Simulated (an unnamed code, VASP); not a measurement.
# TiB: VASP beside the unnamed code

```
Ti B
1.0
     0.00000    2.10100    2.10100
     2.10100    0.00000    2.10100
     2.10100    2.10100    0.00000
Ti B
1 1
Cartesian
  3.1515 3.1515 3.1515
  0.0000 0.0707 0.0707
```

Change from the starting cell: all B atoms moved -0.100 Å, as atom 2 towards its neighbour atom 2 (B) at 2.971 Å.

Alike in both runs: task single point; functional PBEsol; k mesh 20 × 20 × 20; occupations gaussian, width 0.15 eV; no spin polarisation.

|  | VASP | unnamed code |
| --- | --- | --- |
| version | VASP 6.6.1 | unnamed code |
| potentials or method | VASP PAW PBE potentials, release 64 (Ti_sv, B) | scalar-relativistic, plane waves, PAW |
| plane-wave cutoff (eV) | 500 | 420 |
| valence electrons in the cell | 15 | 15 |

|  | VASP | unnamed code | unnamed code less VASP |
| --- | --- | --- | --- |
| gap on the k mesh at the Fermi level (eV) | none | none | - |
| rms of the force components (eV/Å) | 1.249 | 1.231 | -0.0184 |

VASP's potentials were made for PBE, not for PBEsol. Atom by atom the forces differ by 0.019 eV/Å (rms over components). A gap of «none» marks a metal or a gap that the smearing closes. The functional is the same, so the differences come from potentials, cutoffs and numerics.

Cost of the runs:

|  | VASP | unnamed code |
| --- | --- | --- |
| wall time | not given | 78 s |
| run on | 1 core | 1 thread |
| processor | virtual AMD Turin | Arm Neoverse N1 |
| launch command | `mpirun -np 1 vasp_std > vasp.out` | `dft run input.yaml --threads 1 --pin off --max-ram 2560MiB --backend cpu --events-out ev --progress --plain --runs-dir out` |

Each time is that of a single run on a host shared with other jobs, which can slow it. A run may also have computed things that aren't shown. The unnamed code was a development build. These times show the scale of the cost.
